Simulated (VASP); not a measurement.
Input of a VASP 6.6.1 run:

The input INCAR:

```
SYSTEM = Rb
PREC = Accurate
ENCUT = 520
EDIFF = 1E-7
ISMEAR = -1
SIGMA = 0.1
LREAL = .FALSE.
LASPH = .TRUE.
NELM = 100
ALGO = Normal
ISIF = 2
LWAVE = .FALSE.
LCHARG = .FALSE.
GGA = RE
NBANDS = 16
```

File KPOINTS:

```
Automatic mesh
0
G
  6 6 6
  0 0 0
```

POSCAR

```
Rb
1.0
    0.0000000000      5.5296317373      5.5296317373
    5.5296317373      0.0000000000      5.5296317373
    5.5296317373      5.5296317373      0.0000000000
Rb
2
Direct
    0.1250000000      0.1250000000      0.1250000000
    0.8750000000      0.8750000000      0.8750000000
```

Potentials or basis: VASP PAW PBE potentials, release 64 (Rb_sv).

Command:

```bash
$ cat potpaw_PBE.64/Rb_sv/POTCAR > POTCAR
$ mpirun -np 1 vasp_std > vasp.out
```

(1) Estimate the pressure.

(2) What does it give for the band gap on the k mesh?

## Answers

(1) -0.1 GPa.

(2) zero (bands 9 and 10 overlap by 0.07 eV).

Caveat: the PAW data sets were made with another functional, which shifts forces and pressure a little.

Run time: the revPBE single point behind this (2 atoms in its input) took 3.3 min on one MPI rank of virtual AMD Turin. The host was shared with other jobs.
